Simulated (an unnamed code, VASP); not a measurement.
**Two plane-wave programs on WS2**

```xyz
3
Lattice="1.5892 2.7525 0.0000 -3.1783 0.0000 0.0000 0.0000 0.0000 25.1313" Properties=species:S:1:pos:R:3 pbc="T T T"
S     0.0000    1.8350   13.7562
S     0.0000    1.8350   16.9482
W    -1.5892    0.9175   15.4171
```

Alike in both runs: task single point; functional PBEsol; dispersion D4; k mesh 12 × 12 × 1; occupations gaussian, width 0.04 eV; no spin polarisation.

```csv
,VASP,unnamed code
version,VASP 6.6.1,unnamed code
potentials or method,"VASP PAW PBE potentials, release 64 (S, W_sv), cutoff 400 eV","scalar-relativistic, plane waves, PAW"
valence electrons in the cell,26,26
```

VASP gave:

```
gap on the k mesh at the Fermi level (eV) : 1.89
least direct gap on the mesh (eV)         : 1.89
rms of the force components (eV/Å)        : 0.865
```

Q: Which values does the unnamed code return?

A: gap on the k mesh at the Fermi level (eV): 1.89; least direct gap on the mesh (eV): 1.89; rms of the force components (eV/Å): 0.868.

VASP's potentials were made for PBE, not for PBEsol, and the unnamed code warns of the same on its side. The unnamed code's warnings: xc potential rough in thin density.

Spin-orbit coupling is off throughout.

How long it took:

- unnamed code: 2.8 s of wall time on 4 threads of an Intel Xeon Platinum 8488C (Sapphire Rapids), started by `dft run input.yaml --threads 4 --pin off --max-ram 10240MiB --backend cpu --events-out ev --progress --plain --runs-dir out`.

Each time is that of a single run on a host shared with other jobs, which can slow it. A time includes anything else that the run computed. The unnamed code was a development build.
